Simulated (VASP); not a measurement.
# SnS2 (P-3m1) in VASP: further runs

SnS2 is run at these levels: RPBE; tasks: single point.

Everything below comes from runs of VASP 6.6.1. Logs are shortened: lines on timing, memory, paths and dates and some standing lists are left out, and cuts for length are marked.

### 1 The cell of the first run

It takes space group P-3m1 (No. 164, trigonal). The conventional cell has a = 3.639 Å, b = 3.639 Å, c = 5.868 Å, α = 90.00°, β = 90.00°, γ = 120.00°. Within 3.4 Å of Sn (site symmetry -3m) lie 6 S at 2.56 Å. Within 3.4 Å of S (site symmetry 3m) lie 3 Sn at 2.56 Å.

### 2 Single point, RPBE

INCAR reads:

```
SYSTEM = SnS2
ALGO = Normal ; EDIFF = 1E-6
ENCUT = 500 ; GGA = RP
GGA_COMPAT = .FALSE. ; ISIF = 2
ISMEAR = -1 ; LASPH = .TRUE.
LCHARG = .FALSE. ; LREAL = .FALSE.
LWAVE = .FALSE. ; NBANDS = 20
NELM = 120 ; PREC = Accurate
SIGMA = 0.05
```

KPOINTS reads:

```
k-points
0
G
  8 8 5
  0 0 0
```

POSCAR reads:

```
SnS2
1.0
    3.6390000000      0.0000000000      0.0000000000
   -1.8195000000      3.1514664444      0.0000000000
    0.0000000000      0.0000000000      5.8680000000
Sn S
1 2
Direct
    0.0000000000      0.0000000000      0.0000000000
    0.6666666667      0.3333333333      0.7500000000
    0.3333333333      0.6666666667      0.2500000000
```

Potentials or basis: VASP PAW PBE potentials, release 64 (Sn_d, S).

Launch:

```bash
cat potpaw_PBE.64/Sn_d/POTCAR potpaw_PBE.64/S/POTCAR > POTCAR
mpirun -np 1 vasp_std > vasp.out
```

OUTCAR:

```text
SYSTEM = SnS2
   EDIFF = 1E-6
   ENCUT = 500
   GGA = RP
   ISIF = 2
   ISMEAR = -1
   LASPH = .TRUE.
   LREAL = .FALSE.
   NELM = 120
   PREC = Accurate

 ion  position               nearest neighbor table
   1  0.000  0.000  0.000-   2 2.56   3 2.56   2 2.56   3 2.56   2 2.56   3 2.56
   2  0.667  0.333  0.750-   1 2.56   1 2.56   1 2.56
   3  0.333  0.667  0.250-   1 2.56   1 2.56   1 2.56

  LATTYP: Found a hexagonal cell.
 ALAT       =     3.6390000000
 C/A-ratio  =     1.6125309151

  Lattice vectors:

 A1 = (   3.6390000000,   0.0000000000,   0.0000000000)
 A2 = (  -1.8195000000,   3.1514664444,   0.0000000000)
 A3 = (   0.0000000000,   0.0000000000,   5.8680000000)

Analysis of symmetry for initial positions (statically):
=====================================================================
 Subroutine PRICEL returns:
 Original cell was already a primitive cell.

 Routine SETGRP: Setting up the symmetry group for a
 hexagonal supercell.

 Subroutine GETGRP returns: Found 12 space group operations
 (whereof 12 operations were pure point group operations)
 out of a pool of 24 trial point group operations.

The static configuration has the point symmetry D_3d.

Analysis of symmetry for dynamics (positions and initial velocities):
=====================================================================
 Subroutine PRICEL returns:
 Original cell was already a primitive cell.

 Routine SETGRP: Setting up the symmetry group for a
 hexagonal supercell.

 Subroutine GETGRP returns: Found 12 space group operations
 (whereof 12 operations were pure point group operations)
 out of a pool of 24 trial point group operations.

The dynamic configuration has the point symmetry D_3d.

 Subroutine INISYM returns: Found 12 space group operations
 (whereof 12 operations are pure point group operations),
 and found     1 'primitive' translations

----------------------------------------------------------------------------------------

                                     Primitive cell

  volume of cell :      67.2953

  direct lattice vectors                    reciprocal lattice vectors
     3.639000000  0.000000000  0.000000000     0.274800769  0.158656298  0.000000000
    -1.819500000  3.151466444  0.000000000     0.000000000  0.317312596  0.000000000
     0.000000000  0.000000000  5.868000000     0.000000000  0.000000000  0.170415815

  length of vectors
     3.639000000  3.639000000  5.868000000     0.317312596  0.317312596  0.170415815

[... 81 lines left out ...]
   NELM   =    120;   NELMIN=  2; NELMDL= -5     # of ELM steps
   EDIFF  = 0.1E-05   stopping-criterion for ELM
   LREAL  =      F    real-space projection
   EDIFFG = 0.1E-04   stopping-criterion for IOM
   NSW    =      0    number of steps for IOM
   IBRION =     -1    ionic relax: 0-MD 1-quasi-New 2-CG
   NFREE  =      0    steps in history (QN), initial steepest desc. (CG)
   ISIF   =      2    stress and relaxation
   ISYM   =      2    0-nonsym 1-usesym 2-fastsym
   POTIM  = 0.5000    time-step for ionic-motion
   TEBEG  =    0.0;   TEEND  =   0.0 temperature during run
   PSTRESS=    0.0 pullay stress
   NELECT =      26.0000    total number of electrons
   NUPDOWN=      -1.0000    fix difference up-down
   EMIN   =  10.00;   EMAX   =-10.00  energy-range for DOS
   EFERMI =   0.00;   METHOD = LEGACY
   ISMEAR =    -1;   SIGMA  =   0.05  broadening in eV -4-tet -1-fermi 0-gaus
   EFERMI_NEDOS =   21; number of points for ismear=-14 and -15
   IALGO  =     38    algorithm
   IMIX   =      4    mixing-type and parameters
     AMIX     =   0.40;   BMIX     =  1.00
     AMIX_MAG =   1.60;   BMIX_MAG =  1.00
  volume/ion in A,a.u.               =      22.43       151.38
  Fermi-wavevector in a.u.,A,eV,Ry     =   1.192352  2.253218 19.343434  1.421702
  Thomas-Fermi vector in A             =   2.328392
   LORBIT       =      0    0 simple, 1 ext, 2 COOP (PROOUT), +10 PAW based schemes
   GGA     = RP    functional components
   LHFCALC =     F    Hartree Fock is set to
   AEXX    =    0.0000 exact exchange contribution
   IVDW    =     0    specifies the selected vdW correction
   LEPSILON=     F    determine dielectric tensor
   LRPA    =     F    only Hartree local field effects (RPA)
 non-spin polarized calculation
  energy-cutoff  :      500.00
  volume of cell :       67.30
 maximum number of plane-waves:      1737
 NGX is ok and might be reduce to    28
   NGX = 13   NGY = 13   NGZ = 21

 number of electron      26.0000007 magnetization

 Free energy of the ion-electron system (eV)
  ---------------------------------------------------
  ext. energy  EPLUGINS =         0.00000000
  ---------------------------------------------------
  free energy    TOTEN  =       -12.13119413 eV

  energy without entropy =      -12.13119411  energy(sigma->0) =      -12.13119412

 E-fermi :   5.6699     XC(G=0):  -9.4630

 val. band max:        4.8766522790   @ k =   0.0000   0.0000   0.0000
 cond. band min:       6.4423860873   @ k =   0.5000   0.0000   0.4000
 fundamental gap:      1.5657338083
 Fermi energy:         5.6698515459

 k-point     1 :       0.0000    0.0000    0.0000
  band No.  band energies     occupation
      1     -16.0967      2.00000
      2     -16.0967      2.00000
      3     -16.0569      2.00000
      4     -16.0276      2.00000
      5     -16.0276      2.00000
      6      -8.9471      2.00000
[... 541 lines left out ...]
     19      12.9550      0.00000
     20      15.3494      0.00000

 [... further k-points ...]

------------------------ aborting loop because EDIFF is reached ----------------------------------------

  FORCE on cell =-STRESS in cart. coord.  units (eV):
  Direction    XX          YY          ZZ          XY          YZ          ZX
  --------------------------------------------------------------------------------------
  -------------------------------------------------------------------------------------
  Total        2.6267083      2.6267083      2.5043453      0.0000000      0.0000000      0.0000000
  in kB       62.5370773     62.5370773     59.6238393      0.0000000      0.0000000      0.0000000
  external PRESSURE =      61.5659980 kB  Pullay stress =       0.0000000 kB

 VOLUME and BASIS-vectors are now :
 -----------------------------------------------------------------------------
  energy-cutoff  :      500.00
  volume of cell :       67.30
      direct lattice vectors                 reciprocal lattice vectors
     3.639000000  0.000000000  0.000000000     0.274800769  0.158656298  0.000000000
    -1.819500000  3.151466444  0.000000000     0.000000000  0.317312596  0.000000000
     0.000000000  0.000000000  5.868000000     0.000000000  0.000000000  0.170415815

 POSITION                                       TOTAL-FORCE (eV/Angst)
 -----------------------------------------------------------------------------------
      0.00000      0.00000      0.00000         0.000000      0.000000      0.000000
      1.81950      1.05049      4.40100         0.000000     -0.000000     -0.272421
     -0.00000      2.10098      1.46700        -0.000000      0.000000      0.272421
 -----------------------------------------------------------------------------------
    total drift:                               -0.000000     -0.000000     -0.000000

  FREE ENERGIE OF THE ION-ELECTRON SYSTEM (eV)
  ---------------------------------------------------
  free  energy   TOTEN  =       -12.1311941253 eV

  energy  without entropy=      -12.1311941076  energy(sigma->0) =      -12.13119412
```

Wall time 42 s (1 thread of Intel Xeon Platinum 8375C at 2.90GHz (Ice Lake), shared host); peak memory 0.2 GiB.

Results:

```yaml
Free_energy: -12.1312 eV
Pressure: 6.2 GPa
Largest_force: 0.272 eV/Å
Band_gap_on_the_k_mesh: 1.57 eV (least direct gap 2.03 eV)
```

Forces on the atoms (eV/Å):
```
Sn   0.000  0.000  0.000
S    0.000  0.000 -0.272
S    0.000  0.000  0.272
```

Caveat: the cell stands under pressure; the PAW data sets were made with another functional, which shifts forces and pressure a little; spin-orbit coupling is left out, which moves the levels of the heavy elements; this functional lacks dispersion, which binds layers or chains, so the pressure and a relaxed spacing across them are unreliable. A k mesh can miss the band edges.

### 3 Single point, RPBE

This run uses another cell than the first one, of 31.06 Å³/atom.

INCAR reads:

```
PREC = Accurate ; ENCUT = 500
EDIFF = 1E-6 ; ISMEAR = -1
SIGMA = 0.05 ; LREAL = F
LASPH = T ; NELM = 120
ALGO = Normal ; ISIF = 2
LWAVE = F ; LCHARG = F
GGA = RP ; NBANDS = 20
GGA_COMPAT = F
```

KPOINTS reads:

```
Automatic mesh
0
Gamma
  8 8 5
```

POSCAR reads:

```
SnS2
1.0
    3.7397490975      0.0000000000      0.0000000000
   -1.8698745488      3.2387177222      0.0000000000
    0.0000000000      0.0000000000      7.6940968173
Sn S
1 2
Direct
    0.0000000000      0.0000000000      0.0000000000
    0.6666666667      0.3333333333      0.8076840977
    0.3333333333      0.6666666667      0.1923159023
```

Potentials or basis: VASP PAW PBE potentials, release 64 (Sn_d, S).

Launch:

```bash
cat potpaw_PBE.64/Sn_d/POTCAR potpaw_PBE.64/S/POTCAR > POTCAR
mpirun -np 1 vasp_std > vasp.out
```

Run time: 51 s. Hardware: 1 thread of Intel Xeon Platinum 8375C at 2.90GHz (Ice Lake), shared host; peak memory 0.22 GiB.

Results (log left out):

| Item | Value |
| --- | --- |
| Free energy | -12.3533 eV |
| Pressure | -0.1 GPa |
| Largest force | 0.008 eV/Å |
| Band gap on the k mesh | 1.62 eV (least direct gap 1.83 eV) |

Forces in eV/Å, atoms in the order of the input:
```
Sn   0.000  0.000  0.000
S    0.000  0.000  0.008
S    0.000  0.000 -0.008
```

Levels at points of the mesh, in eV from the valence-band top:
```csv
k point,band 9,band 10,band 11,band 12,band 13,band 14,band 15,band 16,band 17,band 18
"(0.00, 0.00, 0.00)",-0.50,-0.45,-0.45,-0.11,-0.11,2.15,3.86,5.42,5.42,7.03
"(0.50, 0.00, 0.00)",-3.96,-2.10,-1.84,-0.38,-0.20,1.64,4.85,6.59,6.61,6.85
```

Caveat: the PAW data sets were made with another functional, which shifts forces and pressure a little; spin-orbit coupling is left out, which moves the levels of the heavy elements; this functional lacks dispersion, which binds layers or chains, so the pressure and a relaxed spacing across them are unreliable. A k mesh can miss the band edges.
